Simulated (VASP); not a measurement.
Here is a VASP 6.6.1 calculation.

INCAR

```
PREC = Accurate
ENCUT = 520
EDIFF = 1E-7
ISMEAR = -1
SIGMA = 0.15
LREAL = False
LASPH = True
NELM = 60
ALGO = Normal
ISIF = 2
LWAVE = False
LCHARG = True
GGA = PS
LELF = True
LVHAR = True
NBANDS = 17
```

File KPOINTS:

```
Automatic mesh
0
Gamma
  5 5 3
```

File POSCAR:

```
Ba
1.0
    5.2941070000      0.0000000000      0.0000000000
   -2.6470540000      4.5848320000      0.0000000000
    0.0000000000      0.0000000000      8.6283390000
Ba
2
Direct
    0.0000000000      0.0000000000      0.2500000000
    0.0000000000      0.0000000000      0.7500000000
```

Potentials or basis: VASP PAW PBE potentials, release 64 (Ba_sv).

The run is started by

```sh
$ cat potpaw_PBE.64/Ba_sv/POTCAR > POTCAR
$ mpirun -np 1 vasp_std > vasp.out
```

Question: What does it give for the pressure?

Answer: -1.6 GPa.

Stress tensor (GPa, compression positive):
```
-2.14  0.00  0.00
 0.00 -2.14  0.00
 0.00  0.00 -0.67
```

Caveat: the PAW data sets were made with another functional, which shifts forces and pressure a little.

Time and hardware: the PBEsol single point behind this (2 atoms in its input) took 35 s (wall time) on one MPI rank of AMD EPYC 7R13 (Zen 3). The host was shared, so the time is rough.
